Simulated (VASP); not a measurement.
Set up this calculation in VASP 6.6.1, as the native input.

```
Task                               : single point
Functional                         : PBE-based screened hybrid with 15 % exact exchange
Potentials or basis                : VASP PAW PBE potentials, release 64 (Ti_sv, O)
Cutoff                             : 520 eV
k mesh                             : 4 × 4 × 4
Occupations                        : gaussian, width 0.05 eV
Spin                               : no spin polarisation
Dipole correction                  : no
Grid for exact exchange (PRECFOCK) : Fast
Share of exact exchange            : 0.15
Further INCAR settings             : ALGO = Normal; EDIFF = 1e-06; NBANDS = 33
Screening parameter                : 0.5 1/Å
```

TiO2:

```
Ti O
1.0
     4.60016    0.00000    0.00000
     0.00000    4.60016    0.00000
     0.00000    0.00000    2.95108
Ti O
2 4
Direct
  0.00000 0.00000 0.00000
  0.50000 0.50000 0.50000
  0.30434 0.30434 0.00000
  0.80434 0.19566 0.50000
  0.19566 0.80434 0.50000
  0.69566 0.69566 0.00000
```

The input as run:

POSCAR

```
TiO2
1.0
    4.6001622756      0.0000000000      0.0000000000
    0.0000000000      4.6001622756      0.0000000000
    0.0000000000      0.0000000000      2.9510772284
Ti O
2 4
Direct
    0.0000000000      0.0000000000      0.0000000000
    0.5000000000      0.5000000000      0.5000000000
    0.3043388831      0.3043388831      0.0000000000
    0.8043388831      0.1956611169      0.5000000000
    0.1956611169      0.8043388831      0.5000000000
    0.6956611169      0.6956611169      0.0000000000
```

INCAR.step1

```
ALGO = Normal
EDIFF = 1E-5
ENCUT = 520
GGA = PE
ISIF = 2
ISMEAR = 0
KPAR = 2
LASPH = True
LCHARG = False
LREAL = False
LWAVE = True
NBANDS = 33
NELM = 60
PREC = Accurate
SIGMA = 0.05
```

INCAR.step2

```
AEXX = 0.15
ALGO = Normal
EDIFF = 1E-6
ENCUT = 520
GGA = PE
HFSCREEN = 0.5
ISIF = 2
ISMEAR = 0
ISTART = 1
KPAR = 2
LASPH = True
LCHARG = False
LHFCALC = True
LREAL = False
LWAVE = False
NBANDS = 33
NELM = 60
PREC = Accurate
PRECFOCK = Fast
SIGMA = 0.05
```

KPOINTS

```
k-points
0
Gamma
  4 4 4
```

Potentials or basis: VASP PAW PBE potentials, release 64 (Ti_sv, O).

Command:

```sh
$ cat potpaw_PBE.64/Ti_sv/POTCAR potpaw_PBE.64/O/POTCAR > POTCAR
$ cp INCAR.step1 INCAR
$ mpirun -np 2 vasp_std > vasp.out
$ cp INCAR.step2 INCAR
$ mpirun -np 2 vasp_std > vasp.out
```

Results of the run:

```
Pressure               : 1.7 GPa
Largest force          : 0.058 eV/Å
Band gap on the k mesh : 2.33 eV
```

Caveat: the k points lie up to 0.53 Å⁻¹ apart; the PAW data sets were made with another functional, which shifts forces and pressure a little.

Wall time 22 min on 2 MPI ranks on AMD EPYC 7R13 Processor (Zen 3) (shared host), peak memory 0.28 GiB a rank.
